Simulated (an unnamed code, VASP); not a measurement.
**Au in VASP and in the unnamed code**

```
Au
1.0
     0.00000    2.02406    2.02406
     2.02406    0.00000    2.02406
     2.02406    2.02406    0.00000
Au
1
Direct
  0.00000 0.00000 0.00000
```

Alike in both runs: functional LDA; k mesh 18 × 18 × 18; occupations fermi-dirac, width 0.15 eV; no spin polarisation.

The unnamed code relaxed the structure, and its values are those at the end. VASP's run is a single point on that final structure, the one shown.

```csv
,VASP,unnamed code
version,VASP 6.6.1,unnamed code
potentials or method,"VASP PAW LDA potentials, release 64 (Au), cutoff 520 eV","scalar-relativistic, plane waves, PAW"
valence electrons in the cell,11,19
```

The unnamed code gave:

```
gap on the k mesh at the Fermi level (eV) : none
pressure (GPa)                            : 0.0
```

Problem. Estimate VASP's values.

Solution. gap on the k mesh at the Fermi level (eV): none; pressure (GPa): 0.5.

LDA's correlation is that of Perdew and Zunger in VASP and of Perdew and Wang (1992) in the unnamed code. A gap of «none» marks a metal or a gap that the smearing closes. VASP's potentials hold 11 valence electrons a cell and the unnamed code's 19, so a difference there can come from the potentials and not from the codes.

Neither program's run includes spin-orbit coupling.

Time and hardware:

|  | VASP | unnamed code |
| --- | --- | --- |
| wall time | not given | 3.3 s |
| run on | 1 core | 4 threads |
| processor | Intel Xeon Platinum 8488C (Sapphire Rapids) | Arm Neoverse V1 |
| launch command | `mpirun -np 1 vasp_std > vasp.out` | `dft run input.yaml --threads 4 --pin off --max-ram 10240MiB --backend cpu --events-out ev --progress --plain --runs-dir out` |

Each time is that of a single run on a shared host, so it is rough. The unnamed code's time covers its whole relaxation, of 4 steps. The unnamed code was a development build. These times show the scale of the cost.
